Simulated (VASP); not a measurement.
Here is a VASP 6.6.1 calculation.

The input INCAR:

```
SYSTEM = BN
ALGO = Normal
DIPOL = 0.5 0.5 0.377
EDIFF = 1E-6
ENCUT = 520
GGA = PE
GGA_COMPAT = .False.
IDIPOL = 3
ISIF = 2
ISMEAR = 0
IVDW = 12
LASPH = .True.
LCHARG = .False.
LDIPOL = .True.
LREAL = .False.
LWAVE = .False.
NBANDS = 16
NELM = 120
NELMDL = -8
PREC = Accurate
SIGMA = 0.05
```

The input KPOINTS:

```
k-points
0
Gamma
  12 12 1
  0 0 0
```

File POSCAR:

```
BN
1.0
    2.5081782805      0.0000000000      0.0000000000
   -1.2540891402      2.1721461081      0.0000000000
    0.0000000000      0.0000000000     17.5000000000
B N
2 2
Direct
    0.3333333333      0.6666666667      0.2571428571
    1.0000000000      0.0000000000      0.4960000000
    0.6666666667      0.3333333333      0.2571428571
    0.6666666667      0.3333333333      0.4960000000
```

Potentials or basis: VASP PAW PBE potentials, release 64 (B, N).

Run with:

```sh
$ cat potpaw_PBE.64/B/POTCAR potpaw_PBE.64/N/POTCAR > POTCAR
$ mpirun -np 1 vasp_std > vasp.out
```

**Question.** Estimate the band gap on the k mesh.

**Answer.** 4.52 eV (least direct gap 4.62 eV).

**Question.** Estimate the dispersion energy per atom.

**Answer.** -0.091 eV.

Forces in eV/Å, atoms in the order of the input:
```
B    0.000  0.000  0.025
B    0.000  0.000 -0.025
N    0.000  0.000  0.016
N    0.000  0.000 -0.016
```

Caveat: the cell differs from its parent crystal (layers slid over each other).

Cost: the PBE+D3(BJ) single point behind this (4 atoms in its input) took 47 s (wall time) on one MPI rank of Intel Xeon 8481C. The host was shared with other jobs.
